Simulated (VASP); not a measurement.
# Mg3CdS2 (P-6m2) in VASP: single point with PBE

Aim: the single point of Mg3CdS2 with PBE.

Everything below comes from runs of VASP 6.6.1. Logs are shortened: lines on timing, memory, paths and dates and some standing lists are left out, and cuts for length are marked.

### Step 1. The cell of the first run

Symmetry: P-6m2, No. 187, hexagonal system. The conventional cell has a = 4.492 Å, b = 4.492 Å, c = 6.834 Å, α = 90.00°, β = 90.00°, γ = 120.00°. Within 2.5 Å of Mg (site symmetry mm2) lie 2 S at 1.86 Å and 4 Mg at 2.02 to 2.47 Å. Within 2.9 Å of Cd (site symmetry -6m2) lie 2 S at 2.23 Å. S (site symmetry 3m) has 3 Mg at 1.86 Å and 1 Cd at 2.23 Å and 1 S at 2.38 Å within 2.5 Å.

The cell was generated, and may not be a known phase.

### Step 2. Single point, PBE

Input file INCAR:

```
SYSTEM = Mg3CdS2
PREC = Accurate
ENCUT = 840
EDIFF = 1E-6
ISMEAR = 0
SIGMA = 0.1
LREAL = .False.
LASPH = .True.
NELM = 120
ALGO = Normal
ISIF = 2
LWAVE = .False.
LCHARG = .False.
GGA = PE
NBANDS = 40
GGA_COMPAT = .False.
```

Input file KPOINTS:

```
Automatic mesh
0
Gamma
  6 6 4
  0 0 0
```

Input file POSCAR:

```
Mg3CdS2
1.0
    4.4915326500      0.0000000000      0.0000000000
   -2.2457663300      3.8897813800      0.0000000000
    0.0000000000      0.0000000000      6.8343969400
Mg Cd S
3 1 2
Direct
    0.8166432900      0.1833567100      0.5000000000
    0.8166432900      0.6332865800      0.5000000000
    0.3667134200      0.1833567100      0.5000000000
    0.0000000000      0.0000000000      0.0000000000
    0.0000000000      0.0000000000      0.6742776000
    0.0000000000      0.0000000000      0.3257224000
```

Potentials or basis: VASP PAW PBE potentials, release 64 (Mg_sv, Cd_sv_GW, S).

Started as:

```
> cat potpaw_PBE.64/Mg_sv/POTCAR potpaw_PBE.64/Cd_sv_GW/POTCAR potpaw_PBE.64/S/POTCAR > POTCAR
> mpirun -np 1 vasp_std > vasp.out
```

OUTCAR:

```text
SYSTEM = Mg3CdS2
   PREC = Accurate
   ENCUT = 840
   EDIFF = 1E-6
   ISMEAR = 0
   LREAL = .False.
   LASPH = .True.
   NELM = 120
   ISIF = 2
   GGA = PE

 ion  position               nearest neighbor table
   1  0.817  0.183  0.500-   5 1.86   6 1.86   3 2.02   2 2.02
   2  0.817  0.633  0.500-   5 1.86   6 1.86   3 2.02   1 2.02
   3  0.367  0.183  0.500-   5 1.86   6 1.86   1 2.02   2 2.02
   4  0.000  0.000  0.000-   5 2.23   6 2.23
   5  0.000  0.000  0.674-   3 1.86   1 1.86   2 1.86   4 2.23   6 2.38
   6  0.000  0.000  0.326-   3 1.86   1 1.86   2 1.86   4 2.23   5 2.38

  LATTYP: Found a hexagonal cell.
 ALAT       =     4.4915326500
 C/A-ratio  =     1.5216180027

  Lattice vectors:

 A1 = (   4.4915326500,   0.0000000000,   0.0000000000)
 A2 = (  -2.2457663300,   3.8897813800,   0.0000000000)
 A3 = (   0.0000000000,   0.0000000000,   6.8343969400)

Analysis of symmetry for initial positions (statically):
=====================================================================
 Subroutine PRICEL returns:
 Original cell was already a primitive cell.

 Routine SETGRP: Setting up the symmetry group for a
 hexagonal supercell.

 Subroutine GETGRP returns: Found 12 space group operations
 (whereof 12 operations were pure point group operations)
 out of a pool of 24 trial point group operations.

The static configuration has the point symmetry D_3h.

Analysis of symmetry for dynamics (positions and initial velocities):
=====================================================================
 Subroutine PRICEL returns:
 Original cell was already a primitive cell.

 Routine SETGRP: Setting up the symmetry group for a
 hexagonal supercell.

 Subroutine GETGRP returns: Found 12 space group operations
 (whereof 12 operations were pure point group operations)
 out of a pool of 24 trial point group operations.

The dynamic configuration has the point symmetry D_3h.

 Subroutine INISYM returns: Found 12 space group operations
 (whereof 12 operations are pure point group operations),
 and found     1 'primitive' translations

----------------------------------------------------------------------------------------

                                     Primitive cell

  volume of cell :     119.4043

  direct lattice vectors                    reciprocal lattice vectors
     4.491532650  0.000000000  0.000000000     0.222641151  0.128541929  0.000000000
    -2.245766330  3.889781380  0.000000000     0.000000000  0.257083857  0.000000000
     0.000000000  0.000000000  6.834396940     0.000000000  0.000000000  0.146318689

  length of vectors
     4.491532650  4.491532655  6.834396940     0.257083857  0.257083857  0.146318689

  position of ions in fractional coordinates (direct lattice)
     0.816643290  0.183356710  0.500000000
     0.816643290  0.633286580  0.500000000
     0.366713420  0.183356710  0.500000000
     0.000000000  0.000000000  0.000000000
     0.000000000  0.000000000  0.674277600
     0.000000000  0.000000000  0.325722400

  ion indices of the primitive-cell ions
   primitive index   ion index
                 1           1
                 2           2
                 3           3
                 4           4
                 5           5
                 6           6

----------------------------------------------------------------------------------------

 KPOINTS: Automatic mesh

Automatic generation of k-mesh.
 Grid dimensions read from file:
 generate k-points for:    6    6    4

 Generating k-lattice:

  Cartesian coordinates                     Fractional coordinates (reciprocal lattice)
     0.037106859  0.021423655  0.000000000     0.166666667  0.000000000  0.000000000
     0.000000000  0.042847309  0.000000000     0.000000000  0.166666667  0.000000000
     0.000000000  0.000000000  0.036579672     0.000000000  0.000000000  0.250000000

  Length of vectors
     0.042847310  0.042847309  0.036579672

  Shift w.r.t. Gamma in fractional coordinates (k-lattice)
     0.000000000  0.000000000  0.000000000

 Subroutine IBZKPT returns following result:
 ===========================================

 Found     21 irreducible k-points:

 Following reciprocal coordinates:
            Coordinates               Weight
  0.000000  0.000000  0.000000      1.000000
  0.166667  0.000000  0.000000      6.000000
  0.333333  0.000000  0.000000      6.000000
  0.500000  0.000000  0.000000      3.000000
  0.166667  0.166667  0.000000      6.000000
  0.333333  0.166667  0.000000     12.000000
[... 13 lines left out ...]
  0.333333  0.166667  0.500000     12.000000
  0.333333  0.333333  0.500000      2.000000
   k-points           NKPTS =     21   k-points in BZ     NKDIM =     21   number of bands    NBANDS=     40
   number of dos      NEDOS =    301   number of ions     NIONS =      6
   total plane-waves  NPLWV = 123480
   dimension x,y,z NGX =    42 NGY =   42 NGZ =   70
   dimension x,y,z NGXF=    84 NGYF=   84 NGZF=  140
   ions per type =               3   1   2
   NGX,Y,Z   is equivalent  to a cutoff of  15.55, 15.55, 17.03 a.u.
   NGXF,Y,Z  is equivalent  to a cutoff of  31.09, 31.09, 34.05 a.u.
 SYSTEM =  Mg3CdS2
   PREC   = accura    normal or accurate (medium, high low for compatibility)
   ISTART =      0    job   : 0-new  1-cont  2-samecut
   ICHARG =      2    charge: 1-file 2-atom 10-const
   ISPIN  =      1    spin polarized calculation?
   LNONCOLLINEAR =      F non collinear calculations
   LSORBIT =      F    spin-orbit coupling
   LASPH  =      T    aspherical Exc in radial PAW
   ENCUT  =  840.0 eV  61.74 Ry    7.86 a.u.  10.61 10.61 16.15*2*pi/ulx,y,z
   NELM   =    120;   NELMIN=  2; NELMDL= -5     # of ELM steps
   EDIFF  = 0.1E-05   stopping-criterion for ELM
   LREAL  =      F    real-space projection
   EDIFFG = 0.1E-04   stopping-criterion for IOM
   NSW    =      0    number of steps for IOM
   IBRION =     -1    ionic relax: 0-MD 1-quasi-New 2-CG
   NFREE  =      0    steps in history (QN), initial steepest desc. (CG)
   ISIF   =      2    stress and relaxation
   ISYM   =      2    0-nonsym 1-usesym 2-fastsym
   POTIM  = 0.5000    time-step for ionic-motion
   TEBEG  =    0.0;   TEEND  =   0.0 temperature during run
   PSTRESS=    0.0 pullay stress
   NELECT =      62.0000    total number of electrons
   NUPDOWN=      -1.0000    fix difference up-down
   EMIN   =  10.00;   EMAX   =-10.00  energy-range for DOS
   EFERMI =   0.00;   METHOD = LEGACY
   ISMEAR =     0;   SIGMA  =   0.10  broadening in eV -4-tet -1-fermi 0-gaus
   EFERMI_NEDOS =   21; number of points for ismear=-14 and -15
   IALGO  =     38    algorithm
   IMIX   =      4    mixing-type and parameters
     AMIX     =   0.40;   BMIX     =  1.00
     AMIX_MAG =   1.60;   BMIX_MAG =  1.00
  volume/ion in A,a.u.               =      19.90       134.30
  Fermi-wavevector in a.u.,A,eV,Ry     =   1.315827  2.486552 23.557131  1.731400
  Thomas-Fermi vector in A             =   2.445982
   LORBIT       =      0    0 simple, 1 ext, 2 COOP (PROOUT), +10 PAW based schemes
   GGA     = PE    functional components
   LHFCALC =     F    Hartree Fock is set to
   AEXX    =    0.0000 exact exchange contribution
   IVDW    =     0    specifies the selected vdW correction
   LEPSILON=     F    determine dielectric tensor
   LRPA    =     F    only Hartree local field effects (RPA)
 non-spin polarized calculation
 Gauss-broadening in eV      SIGMA  =   0.10
  energy-cutoff  :      840.00
  volume of cell :      119.40
 maximum number of plane-waves:      6681
   NGX = 21   NGY = 21   NGZ = 33

 number of electron      62.0000020 magnetization

 Free energy of the ion-electron system (eV)
  ---------------------------------------------------
  ext. energy  EPLUGINS =         0.00000000
  ---------------------------------------------------
  free energy    TOTEN  =         8.05667582 eV

  energy without entropy =        8.07377165  energy(sigma->0) =        8.06522373

 E-fermi :   5.1721     XC(G=0):  -9.0222

 val. band max:        5.1534846822   @ k =   0.3333   0.3333   0.0000
 cond. band min:       5.1787582794   @ k =   0.1667   0.0000   0.0000
 fundamental gap:      0.0252735972
 Fermi energy:         5.1721028056

 k-point     1 :       0.0000    0.0000    0.0000
  band No.  band energies     occupation
      1     -99.3326      2.00000
      2     -71.8579      2.00000
      3     -71.6462      2.00000
      4     -71.6462      2.00000
      5     -60.4652      2.00000
      6     -60.3468      2.00000
[... 32 lines left out ...]
     39       9.6153      0.00000
     40      10.0297      0.00000

 k-point     2 :       0.1667    0.0000    0.0000
  band No.  band energies     occupation
      1     -99.3326      2.00000
      2     -71.8520      2.00000
      3     -71.6520      2.00000
      4     -71.6461      2.00000
      5     -60.4652      2.00000
      6     -60.3468      2.00000
[... 32 lines left out ...]
     39      10.0880      0.00000
     40      10.8172      0.00000

 k-point     3 :       0.3333    0.0000    0.0000
  band No.  band energies     occupation
      1     -99.3326      2.00000
      2     -71.8393      2.00000
      3     -71.6649      2.00000
      4     -71.6460      2.00000
      5     -60.4652      2.00000
      6     -60.3468      2.00000
[... 32 lines left out ...]
     39      10.8692      0.00000
     40      11.4208      0.00000

 k-point     4 :       0.5000    0.0000    0.0000
  band No.  band energies     occupation
      1     -99.3326      2.00000
      2     -71.8322      2.00000
      3     -71.6722      2.00000
      4     -71.6461      2.00000
      5     -60.4652      2.00000
      6     -60.3469      2.00000
[... 32 lines left out ...]
     39      10.3208      0.00000
     40      10.7805      0.00000
[... 643 lines left out ...]
     39       9.9235      0.00000
     40      10.6280      0.00000

 k-point    20 :       0.3333    0.1667    0.5000
  band No.  band energies     occupation
      1     -99.3326      2.00000
      2     -71.8322      2.00000
      3     -71.6722      2.00000
      4     -71.6461      2.00000
      5     -60.4652      2.00000
      6     -60.3469      2.00000
[... 32 lines left out ...]
     39       9.7458      0.00000
     40      10.8116      0.00000

 k-point    21 :       0.3333    0.3333    0.5000
  band No.  band energies     occupation
      1     -99.3326      2.00000
      2     -71.8285      2.00000
      3     -71.6761      2.00000
      4     -71.6462      2.00000
      5     -60.4652      2.00000
      6     -60.3469      2.00000
[... 32 lines left out ...]
     39      10.0797      0.00000
     40      11.4409      0.00000

------------------------ aborting loop because EDIFF is reached ----------------------------------------

  FORCE on cell =-STRESS in cart. coord.  units (eV):
  Direction    XX          YY          ZZ          XY          YZ          ZX
  --------------------------------------------------------------------------------------
  -------------------------------------------------------------------------------------
  Total       59.1539302     59.1539303     67.3329729     -0.0000001      0.0000000      0.0000000
  in kB      793.7326294    793.7326307    903.4797422     -0.0000010      0.0000000      0.0000000
  external PRESSURE =     830.3150008 kB  Pullay stress =       0.0000000 kB

 VOLUME and BASIS-vectors are now :
 -----------------------------------------------------------------------------
  energy-cutoff  :      840.00
  volume of cell :      119.40
      direct lattice vectors                 reciprocal lattice vectors
     4.491532650  0.000000000  0.000000000     0.222641151  0.128541929  0.000000000
    -2.245766330  3.889781380  0.000000000     0.000000000  0.257083857  0.000000000
     0.000000000  0.000000000  6.834396940     0.000000000  0.000000000  0.146318689

 POSITION                                       TOTAL-FORCE (eV/Angst)
 -----------------------------------------------------------------------------------
      3.25620      0.71322      3.41720        -5.021687      2.899272      0.000000
      2.24577      2.46335      3.41720         0.000000     -5.798545      0.000000
      1.23533      0.71322      3.41720         5.021687      2.899272      0.000000
      0.00000      0.00000      0.00000         0.000000      0.000000      0.000000
      0.00000      0.00000      4.60828        -0.000000      0.000000     20.127721
      0.00000      0.00000      2.22612         0.000000      0.000000    -20.127721
 -----------------------------------------------------------------------------------
    total drift:                               -0.000001      0.000001      0.000000

  FREE ENERGIE OF THE ION-ELECTRON SYSTEM (eV)
  ---------------------------------------------------
  free  energy   TOTEN  =         8.0566758201 eV

  energy  without entropy=        8.0737716461  energy(sigma->0) =        8.06522373
```

It took 2.6 min on 1 thread of Intel Xeon 6975P-C (Granite Rapids), shared host; peak memory 0.48 GiB.

What came out:

```yaml
Free_energy: 8.0567 eV
Pressure: 83.0 GPa
Largest_force: 20.128 eV/Å
Band_gap_on_the_k_mesh: zero (bands 31 and 32 overlap by 0.64 eV)
```

Forces on the atoms (eV/Å):
```
Mg   -5.022   2.899   0.000
Mg    0.000  -5.799   0.000
Mg    5.022   2.899   0.000
Cd    0.000   0.000   0.000
S     0.000   0.000  20.128
S     0.000   0.000 -20.128
```

Caveat: the stress differs along the axes, from 79 to 90 GPa; semilocal functionals underestimate gaps, and a narrow one can read as zero; forces of over 1 eV/Å act on the atoms, so gaps and moduli don't describe the material at rest.

The gap in the log of VASP goes by the Fermi energy; the results here count the filled bands.